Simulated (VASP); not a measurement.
## MgSi11N15 (a cell with a defect): single point with PBE

MgSi11N15 (a cell with a defect):

```
CELL_PARAMETERS angstrom
7.66339 0.00000 0.00000
-3.83169 6.63669 0.00000
0.00000 0.00000 5.85228
ATOMIC_POSITIONS crystal
Si 0.22768 0.81678 0.37533
Si 0.39086 0.22679 0.12506
Si 0.82327 0.60069 0.12505
Si 0.17627 0.40087 0.37068
Si 0.59456 0.77150 0.37562
Si 0.77011 0.17871 0.12505
Si 0.22766 0.81678 0.87472
Si 0.82412 0.59829 0.62504
Si 0.17631 0.40094 0.87943
Si 0.59454 0.77148 0.87446
Si 0.78656 0.17642 0.62505
N 0.33358 0.66530 0.37883
N 0.66057 0.33574 0.12512
N 0.96465 0.67390 0.37636
N 0.30675 0.96562 0.12501
N 0.67418 0.71217 0.12505
N 0.31757 0.29237 0.35919
N 0.02544 0.34786 0.12504
N 0.70312 0.03541 0.37538
N 0.33358 0.66535 0.87121
N 0.96463 0.67388 0.87372
N 0.68748 0.33656 0.62500
N 0.67195 0.70734 0.62504
N 0.31793 0.29279 0.89095
N 0.04309 0.32543 0.62507
N 0.70311 0.03541 0.87471
Mg 0.38385 0.19307 0.62511
```

```
Program             : VASP 6.6.1
Task                : single point
Functional          : PBE
Potentials or basis : VASP PAW PBE potentials, release 64 (Si, N, Mg)
Cutoff              : 520 eV
k mesh              : 1 × 1 × 1
Occupations         : fermi-dirac, width 0.01 eV
Spin                : collinear spin
Starting moments    : [0.0, 0.0, 0.0, 0.0, 0.0, 0.0, 0.0, 0.0, 0.0, 0.0, 0.0, 0.01, 0.26, 0.01, 0.0, 0.0, 0.02, 0.0, 0.01, 0.01, 0.01, 0.43, 0.0, 0.02, 0.0, 0.01, 0.0] μB
Fixed moment        : 1 μB
```

| Quantity | Value |
| --- | --- |
| Pressure | 4.8 GPa |
| Largest force | 0.034 eV/Å |
| Net moment | 1.00 μB per cell |
| Site moments | Si -0.00, -0.01 (each value once); N +0.01, +0.23, -0.00, +0.02, +0.41 (each value once); Mg -0.00 μB |
| Valence electrons inside the program's atomic spheres | Si 1.62, 1.70, 1.61, 1.66, 1.64 (each value once); N 3.95, 3.86, 3.88, 3.96, 3.98, 3.94, 3.82 (each value once); Mg 0.49 |

Forces on the atoms (eV/Å):
```
Si  -0.014 -0.008 -0.010
Si   0.034 -0.003  0.000
Si   0.001 -0.001  0.000
Si  -0.005  0.001  0.021
Si   0.013  0.002 -0.003
Si  -0.012 -0.005  0.000
Si  -0.015 -0.008  0.009
Si  -0.015 -0.005  0.000
Si  -0.005  0.001 -0.021
Si   0.013  0.002  0.003
Si  -0.008 -0.018  0.000
N    0.002 -0.006 -0.003
N   -0.008 -0.009  0.000
N   -0.002  0.004  0.009
N   -0.006  0.028  0.001
N   -0.008  0.002  0.000
N    0.000 -0.004 -0.012
N    0.012  0.009  0.000
N    0.000  0.002  0.005
N    0.002 -0.006  0.004
N   -0.002  0.003 -0.009
N    0.010  0.007  0.000
N    0.002  0.001  0.000
N    0.000 -0.005  0.013
N    0.005  0.011  0.000
N    0.000  0.002 -0.005
Mg   0.006  0.003  0.000
```

Stress tensor (GPa, compression positive):
```
 4.19 -0.95  0.00
-0.95 -0.62  0.00
 0.00  0.00 10.83
```

Wall time 2.3 min on 1 thread of Intel Xeon 8481C, with other jobs on the host, peak memory 0.53 GiB.

Caveat: the k points lie up to 1.07 Å⁻¹ apart, too coarse for converged energies, forces and pressures; the total moment is fixed, so each spin has its own Fermi level and the state may be an excited one.
